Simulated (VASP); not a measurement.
# CoTeH (P6_3/mmc) in VASP: a series of runs

CoTeH is run at these levels: PBE; tasks: single point, relaxation of cell and atoms.

Program: VASP 6.6.1. These are calculated values, not measurements. Logs are shortened: lines on timing, memory, paths and dates and some standing lists are left out, and cuts for length are marked.

## (1) The cell of the first run

Symmetry: P6_3/mmc, No. 194, hexagonal system. The conventional cell has a = 3.162 Å, b = 3.162 Å, c = 8.991 Å, α = 90.00°, β = 90.00°, γ = 120.00°. Co (site symmetry -6m2) has 3 H at 1.83 Å within 2.4 Å. Within 3.0 Å of Te (site symmetry -3m) lie 2 H at 2.25 Å and 6 Co at 2.90 Å. H (site symmetry -6m2) has 3 Co at 1.83 Å and 2 Te at 2.25 Å within 2.4 Å.

The cell was generated, and may not be a known phase.

## (2) Single point, PBE

Input file INCAR:

```
SYSTEM = CoTeH
PREC = Accurate
ENCUT = 520
EDIFF = 1E-7
ISMEAR = 0
SIGMA = 0.1
LREAL = .FALSE.
LASPH = .TRUE.
NELM = 100
ALGO = Normal
ISIF = 2
LWAVE = .FALSE.
LCHARG = .FALSE.
GGA = PE
NBANDS = 25
```

Input file KPOINTS:

```
regular mesh
0
G
  12 12 4
  0 0 0
```

Input file POSCAR:

```
CoTeH
1.0
    3.1624581386      0.0000000000      0.0000000000
   -1.5812290693      2.7387690865      0.0000000000
    0.0000000000      0.0000000000      8.9907904352
Co Te H
2 2 2
Direct
    0.3333333333      0.6666666667      0.2500000000
    0.6666666667      0.3333333333      0.7500000000
    0.0000000000      0.0000000000      0.0000000000
    0.0000000000      0.0000000000      0.5000000000
    0.0000000000      0.0000000000      0.2500000000
    0.0000000000      0.0000000000      0.7500000000
```

Potentials or basis: VASP PAW PBE potentials, release 64 (Co, Te, H).

On the command line:

```sh
$ cat potpaw_PBE.64/Co/POTCAR potpaw_PBE.64/Te/POTCAR potpaw_PBE.64/H/POTCAR > POTCAR
$ mpirun -np 1 vasp_std > vasp.out
```

OUTCAR:

```text
SYSTEM = CoTeH
   PREC = Accurate
   ENCUT = 520
   EDIFF = 1E-7
   ISMEAR = 0
   LREAL = .FALSE.
   LASPH = .TRUE.
   NELM = 100
   ISIF = 2
   GGA = PE

 ion  position               nearest neighbor table
   1  0.333  0.667  0.250-   5 1.83   5 1.83   5 1.83   3 2.90   4 2.90   4 2.90   3 2.90   4 2.90
                             3 2.90
   2  0.667  0.333  0.750-   6 1.83   6 1.83   6 1.83   3 2.90   4 2.90   4 2.90   3 2.90   4 2.90
                             3 2.90
   3  0.000  0.000  0.000-   5 2.25   6 2.25   1 2.90   2 2.90   2 2.90   1 2.90   2 2.90   1 2.90

   4  0.000  0.000  0.500-   5 2.25   6 2.25   1 2.90   2 2.90   2 2.90   1 2.90   2 2.90   1 2.90

   5  0.000  0.000  0.250-   1 1.83   1 1.83   1 1.83   4 2.25   3 2.25
   6  0.000  0.000  0.750-   2 1.83   2 1.83   2 1.83   4 2.25   3 2.25

  LATTYP: Found a hexagonal cell.
 ALAT       =     3.1624581386
 C/A-ratio  =     2.8429753189

  Lattice vectors:

 A1 = (   3.1624581386,   0.0000000000,   0.0000000000)
 A2 = (  -1.5812290693,   2.7387690865,   0.0000000000)
 A3 = (   0.0000000000,   0.0000000000,   8.9907904352)

Analysis of symmetry for initial positions (statically):
=====================================================================
 Subroutine PRICEL returns:
 Original cell was already a primitive cell.

 Routine SETGRP: Setting up the symmetry group for a
 hexagonal supercell.

 Subroutine GETGRP returns: Found 24 space group operations
 (whereof 12 operations were pure point group operations)
 out of a pool of 24 trial point group operations.

The static configuration has the point symmetry D_3d.
 The point group associated with its full space group is D_6h.

Analysis of symmetry for dynamics (positions and initial velocities):
=====================================================================
 Subroutine PRICEL returns:
 Original cell was already a primitive cell.

 Routine SETGRP: Setting up the symmetry group for a
 hexagonal supercell.

 Subroutine GETGRP returns: Found 24 space group operations
 (whereof 12 operations were pure point group operations)
 out of a pool of 24 trial point group operations.

The dynamic configuration has the point symmetry D_3d.
 The point group associated with its full space group is D_6h.

 Subroutine INISYM returns: Found 24 space group operations
 (whereof 12 operations are pure point group operations),
 and found     1 'primitive' translations

----------------------------------------------------------------------------------------

                                     Primitive cell

  volume of cell :      77.8714

  direct lattice vectors                    reciprocal lattice vectors
     3.162458139  0.000000000  0.000000000     0.316209719  0.182563766  0.000000000
    -1.581229069  2.738769087  0.000000000     0.000000000  0.365127533  0.000000000
     0.000000000  0.000000000  8.990790435     0.000000000  0.000000000  0.111224926

  length of vectors
     3.162458139  3.162458139  8.990790435     0.365127533  0.365127533  0.111224926

  position of ions in fractional coordinates (direct lattice)
     0.333333333  0.666666667  0.250000000
     0.666666667  0.333333333  0.750000000
     0.000000000  0.000000000  0.000000000
     0.000000000  0.000000000  0.500000000
     0.000000000  0.000000000  0.250000000
     0.000000000  0.000000000  0.750000000

  ion indices of the primitive-cell ions
   primitive index   ion index
                 1           1
                 2           2
                 3           3
                 4           4
                 5           5
                 6           6

----------------------------------------------------------------------------------------

 KPOINTS: regular mesh

Automatic generation of k-mesh.
 Grid dimensions read from file:
 generate k-points for:   12   12    4

 Generating k-lattice:

  Cartesian coordinates                     Fractional coordinates (reciprocal lattice)
     0.026350810  0.015213647  0.000000000     0.083333333  0.000000000  0.000000000
     0.000000000  0.030427294  0.000000000     0.000000000  0.083333333  0.000000000
     0.000000000  0.000000000  0.027806231     0.000000000  0.000000000  0.250000000

  Length of vectors
     0.030427294  0.030427294  0.027806231

  Shift w.r.t. Gamma in fractional coordinates (k-lattice)
     0.000000000  0.000000000  0.000000000

 Subroutine IBZKPT returns following result:
 ===========================================

 Found     57 irreducible k-points:

 Following reciprocal coordinates:
            Coordinates               Weight
  0.000000  0.000000  0.000000      1.000000
  0.083333 -0.000000  0.000000      6.000000
  0.166667  0.000000  0.000000      6.000000
  0.250000  0.000000  0.000000      6.000000
  0.333333 -0.000000  0.000000      6.000000
  0.416667 -0.000000  0.000000      6.000000
[... 16 lines left out ...]
  0.250000  0.000000  0.250000     12.000000
  0.333333 -0.000000  0.250000     12.000000
 [... further k-points ...]
   k-points           NKPTS =     57   k-points in BZ     NKDIM =     57   number of bands    NBANDS=     25
   number of dos      NEDOS =    301   number of ions     NIONS =      6
   total plane-waves  NPLWV =  40320
   dimension x,y,z NGX =    24 NGY =   24 NGZ =   70
   dimension x,y,z NGXF=    48 NGYF=   48 NGZF=  140
   ions per type =               2   2   2
   NGX,Y,Z   is equivalent  to a cutoff of  12.62, 12.62, 12.94 a.u.
   NGXF,Y,Z  is equivalent  to a cutoff of  25.23, 25.23, 25.89 a.u.
 SYSTEM =  CoTeH
   PREC   = accura    normal or accurate (medium, high low for compatibility)
   ISTART =      0    job   : 0-new  1-cont  2-samecut
   ICHARG =      2    charge: 1-file 2-atom 10-const
   ISPIN  =      1    spin polarized calculation?
   LNONCOLLINEAR =      F non collinear calculations
   LSORBIT =      F    spin-orbit coupling
   LASPH  =      T    aspherical Exc in radial PAW
   ENCUT  =  520.0 eV  38.22 Ry    6.18 a.u.   5.88  5.88 16.72*2*pi/ulx,y,z
   NELM   =    100;   NELMIN=  2; NELMDL= -5     # of ELM steps
   EDIFF  = 0.1E-06   stopping-criterion for ELM
   LREAL  =      F    real-space projection
   EDIFFG = 0.1E-05   stopping-criterion for IOM
   NSW    =      0    number of steps for IOM
   IBRION =     -1    ionic relax: 0-MD 1-quasi-New 2-CG
   NFREE  =      0    steps in history (QN), initial steepest desc. (CG)
   ISIF   =      2    stress and relaxation
   ISYM   =      2    0-nonsym 1-usesym 2-fastsym
   POTIM  = 0.5000    time-step for ionic-motion
   TEBEG  =    0.0;   TEEND  =   0.0 temperature during run
   PSTRESS=    0.0 pullay stress
   NELECT =      32.0000    total number of electrons
   NUPDOWN=      -1.0000    fix difference up-down
   EMIN   =  10.00;   EMAX   =-10.00  energy-range for DOS
   EFERMI =   0.00;   METHOD = LEGACY
   ISMEAR =     0;   SIGMA  =   0.10  broadening in eV -4-tet -1-fermi 0-gaus
   EFERMI_NEDOS =   21; number of points for ismear=-14 and -15
   IALGO  =     38    algorithm
   IMIX   =      4    mixing-type and parameters
     AMIX     =   0.40;   BMIX     =  1.00
     AMIX_MAG =   1.60;   BMIX_MAG =  1.00
  volume/ion in A,a.u.               =      12.98        87.58
  Fermi-wavevector in a.u.,A,eV,Ry     =   1.217116  2.300017 20.155296  1.481372
  Thomas-Fermi vector in A             =   2.352448
   LORBIT       =      0    0 simple, 1 ext, 2 COOP (PROOUT), +10 PAW based schemes
   GGA     = PE    functional components
   LHFCALC =     F    Hartree Fock is set to
   AEXX    =    0.0000 exact exchange contribution
   IVDW    =     0    specifies the selected vdW correction
   LEPSILON=     F    determine dielectric tensor
   LRPA    =     F    only Hartree local field effects (RPA)
 non-spin polarized calculation
 Gauss-broadening in eV      SIGMA  =   0.10
  energy-cutoff  :      520.00
  volume of cell :       77.87
 maximum number of plane-waves:      2116
 NGX is ok and might be reduce to    24
   NGX = 11   NGY = 11   NGZ = 33

 number of electron      32.0000021 magnetization

 Free energy of the ion-electron system (eV)
  ---------------------------------------------------
  ext. energy  EPLUGINS =         0.00000000
  ---------------------------------------------------
  free energy    TOTEN  =       -23.75630599 eV

  energy without entropy =      -23.73546786  energy(sigma->0) =      -23.74588693

 E-fermi :   9.6171     XC(G=0): -11.4373

 val. band max:        9.6160865985   @ k =   0.4167   0.0833   0.2500
 cond. band min:       9.6212141586   @ k =   0.4167   0.1667   0.5000
 fundamental gap:      0.0051275600
 Fermi energy:         9.6170570217

 k-point     1 :       0.0000    0.0000    0.0000
  band No.  band energies     occupation
      1      -5.4931      2.00000
      2      -4.9415      2.00000
      3      -0.3142      2.00000
      4       3.0612      2.00000
      5       4.2095      2.00000
      6       7.1003      2.00000
[... 17 lines left out ...]
     24      18.8170      0.00000
     25      18.8170      0.00000

 k-point     2 :       0.0833   -0.0000    0.0000
  band No.  band energies     occupation
      1      -5.3620      2.00000
      2      -4.8119      2.00000
      3      -0.1972      2.00000
      4       3.1643      2.00000
      5       4.2991      2.00000
      6       7.1521      2.00000
[... 17 lines left out ...]
     24      18.0677      0.00000
     25      18.2737      0.00000

 k-point     3 :       0.1667    0.0000    0.0000
  band No.  band energies     occupation
      1      -4.9728      2.00000
      2      -4.4269      2.00000
      3       0.1409      2.00000
      4       3.4508      2.00000
      5       4.5530      2.00000
      6       7.2728      2.00000
[... 17 lines left out ...]
     24      17.0267      0.00000
     25      17.7678      0.00000

 k-point     4 :       0.2500    0.0000    0.0000
  band No.  band energies     occupation
      1      -4.3433      2.00000
      2      -3.8016      2.00000
      3       0.6567      2.00000
      4       3.8257      2.00000
      5       4.9181      2.00000
      6       6.5132      2.00000
[... 17 lines left out ...]
     24      16.6024      0.00000
     25      16.6598      0.00000

 k-point     5 :       0.3333   -0.0000    0.0000
  band No.  band energies     occupation
      1      -3.5226      2.00000
      2      -2.9810      2.00000
      3       1.2576      2.00000
      4       3.8562      2.00000
      5       4.8236      2.00000
      6       5.1413      2.00000
[... 17 lines left out ...]
     24      15.4547      0.00000
     25      15.5265      0.00000

 k-point     6 :       0.4167   -0.0000    0.0000
  band No.  band energies     occupation
      1      -2.6621      2.00000
      2      -2.1103      2.00000
      3       1.7676      2.00000
      4       2.7853      2.00000
      5       3.2931      2.00000
      6       4.9872      2.00000
[... 17 lines left out ...]
     24      15.0503      0.00000
     25      15.1483      0.00000
[... 393 lines left out ...]
 k-point    21 :       0.0833   -0.0000    0.2500
  band No.  band energies     occupation
      1      -5.2947      2.00000
      2      -4.9094      2.00000
      3       0.1192      2.00000
      4       2.1658      2.00000
      5       5.3105      2.00000
      6       6.9907      2.00000
[... 17 lines left out ...]
     24      18.0364      0.00000
     25      18.2833      0.00000

 k-point    22 :       0.1667    0.0000    0.2500
  band No.  band energies     occupation
      1      -4.9060      2.00000
      2      -4.5236      2.00000
      3       0.4541      2.00000
      4       2.4736      2.00000
      5       5.5070      2.00000
      6       7.0755      2.00000
[... 17 lines left out ...]
     24      17.1968      0.00000
     25      17.7920      0.00000

 k-point    23 :       0.2500    0.0000    0.2500
  band No.  band energies     occupation
      1      -4.2772      2.00000
      2      -3.8979      2.00000
      3       0.9644      2.00000
      4       2.9251      2.00000
      5       5.5993      2.00000
      6       6.5329      2.00000
[... 17 lines left out ...]
     24      16.0690      0.00000
     25      18.0018      0.00000

 k-point    24 :       0.3333   -0.0000    0.2500
  band No.  band energies     occupation
      1      -3.4568      2.00000
      2      -3.0780      2.00000
      3       1.5576      2.00000
      4       3.3624      2.00000
      5       4.5555      2.00000
      6       4.8046      2.00000
[... 17 lines left out ...]
     24      15.4271      0.00000
     25      16.8492      0.00000

 [... further k-points ...]

------------------------ aborting loop because EDIFF is reached ----------------------------------------

  FORCE on cell =-STRESS in cart. coord.  units (eV):
  Direction    XX          YY          ZZ          XY          YZ          ZX
  --------------------------------------------------------------------------------------
  -------------------------------------------------------------------------------------
  Total       -0.0237977     -0.0237977     -0.0796574      0.0000000      0.0000000      0.0000000
  in kB       -0.4896284     -0.4896284     -1.6389226      0.0000000      0.0000000      0.0000000
  external PRESSURE =      -0.8727265 kB  Pullay stress =       0.0000000 kB

 VOLUME and BASIS-vectors are now :
 -----------------------------------------------------------------------------
  energy-cutoff  :      520.00
  volume of cell :       77.87
      direct lattice vectors                 reciprocal lattice vectors
     3.162458139  0.000000000  0.000000000     0.316209719  0.182563766  0.000000000
    -1.581229069  2.738769087  0.000000000     0.000000000  0.365127533  0.000000000
     0.000000000  0.000000000  8.990790435     0.000000000  0.000000000  0.111224926

 POSITION                                       TOTAL-FORCE (eV/Angst)
 -----------------------------------------------------------------------------------
     -0.00000      1.82585      2.24770         0.000000     -0.000000      0.000000
      1.58123      0.91292      6.74309        -0.000000      0.000000      0.000000
      0.00000      0.00000      0.00000         0.000000     -0.000000      0.000000
      0.00000      0.00000      4.49540         0.000000     -0.000000      0.000000
      0.00000      0.00000      2.24770        -0.000000      0.000000      0.000000
      0.00000      0.00000      6.74309         0.000000     -0.000000     -0.000000
 -----------------------------------------------------------------------------------
    total drift:                               -0.000000      0.000000      0.000000

  FREE ENERGIE OF THE ION-ELECTRON SYSTEM (eV)
  ---------------------------------------------------
  free  energy   TOTEN  =       -23.7563059914 eV

  energy  without entropy=      -23.7354678612  energy(sigma->0) =      -23.74588693
```

It took 64 s on 1 thread of Intel Xeon 6975P-C (Granite Rapids), shared host; peak memory 0.26 GiB.

Results:

| Quantity | Value |
| --- | --- |
| Free energy | -23.7563 eV |
| Pressure | -0.1 GPa |
| Band gap on the k mesh | zero (bands 16 and 17 overlap by 3.57 eV) |

Stress tensor (GPa, compression positive):
```
-0.05  0.00  0.00
 0.00 -0.05  0.00
 0.00  0.00 -0.16
```

Caveat: spin-orbit coupling is left out, which moves the levels of the heavy elements; the run has no spin polarisation.

## (3) Single point, PBE, collinear spin, antiferromagnetic start

This run uses another cell than the first one, of 12.92 Å³/atom.

Input file INCAR:

```
PREC = Accurate
ENCUT = 520
EDIFF = 1E-6
ISMEAR = 0
SIGMA = 0.1
LREAL = False
LASPH = True
NELM = 150
ALGO = Normal
ISIF = 2
LWAVE = False
LCHARG = False
ISPIN = 2
MAGMOM = -3 3 0 0 0 0
LORBIT = 11
LMAXMIX = 4
GGA = PE
NBANDS = 29
```

Input file KPOINTS:

```
Automatic mesh
0
Gamma
  6 6 4
```

Input file POSCAR:

```
CoTeH
1.0
    3.1498487432     -0.0000000018      0.0000000000
   -1.5749243700      2.7278490306      0.0000000000
    0.0000000000      0.0000000000      9.0235080205
Co Te H
2 2 2
Direct
    0.3333333333      0.6666666667      0.2500000000
    0.6666666667      0.3333333333      0.7500000000
    0.0000000000      0.0000000000      0.0000002553
    0.0000000000      0.0000000000      0.4999997447
    0.0000000000      0.0000000000      0.2500000000
    0.0000000000      0.0000000000      0.7500000000
```

Potentials or basis: VASP PAW PBE potentials, release 64 (Co, Te, H).

On the command line:

```sh
$ cat potpaw_PBE.64/Co/POTCAR potpaw_PBE.64/Te/POTCAR potpaw_PBE.64/H/POTCAR > POTCAR
$ mpirun -np 1 vasp_std > vasp.out
```

Run time: 61 s. Hardware: 1 thread of Intel Xeon 6975P-C (Granite Rapids), shared host; peak memory 0.26 GiB.

The run converged. Its results:

* Free energy: -23.7716 eV
* Pressure: 0.3 GPa
* Band gap on the k mesh: zero (filled and empty bands overlap)
* Net moment: 0.00 μB per cell
* Site moments: Co -0.24, +0.24; Te +0.00; H +0.00, -0.00 μB
* Valence electrons inside the program's atomic spheres: Co 8.09; Te 3.30; H 0.53

Stress tensor (GPa, compression positive):
```
0.26 0.00 0.00
0.00 0.26 0.00
0.00 0.00 0.48
```

Levels at points of the mesh, in eV from the Fermi level:
Spin up:
```csv
k point,band 12,band 13,band 14,band 15,band 16,band 17,band 18,band 19,band 20,band 21
"(0.00, 0.00, 0.00)",-0.91,-0.72,-0.72,-0.09,3.51,3.51,3.62,3.62,3.71,5.83
"(0.50, 0.00, 0.00)",-0.94,-0.76,-0.50,-0.25,-0.15,0.08,1.11,1.11,1.53,2.99
"(0.00, 0.00, 0.50)",-0.89,-0.72,-0.72,0.85,1.01,3.56,3.56,3.56,3.56,7.35
"(0.50, 0.00, 0.50)",-1.35,-0.63,-0.47,-0.46,-0.21,0.82,0.87,1.39,1.46,2.26
```
Spin down:
```
           k point  band 13  band 14  band 15  band 16  band 17  band 18  band 19  band 20
(0.00, 0.00, 0.00)    -0.72    -0.72    -0.09     3.51     3.51     3.62     3.62     3.71
(0.50, 0.00, 0.00)    -0.76    -0.50    -0.25    -0.15     0.08     1.11     1.11     1.53
(0.00, 0.00, 0.50)    -0.72    -0.72     0.85     1.01     3.56     3.56     3.56     3.56
(0.50, 0.00, 0.50)    -0.63    -0.47    -0.46    -0.21     0.82     0.87     1.39     1.46
```

Caveat: the k points lie up to 0.38 Å⁻¹ apart, too coarse for converged energies and pressures of a metal; spin-orbit coupling is left out, which moves the levels of the heavy elements.

(Continued in part 2 of 2.)

The gap in the log of VASP goes by the Fermi energy; the results here count the filled bands.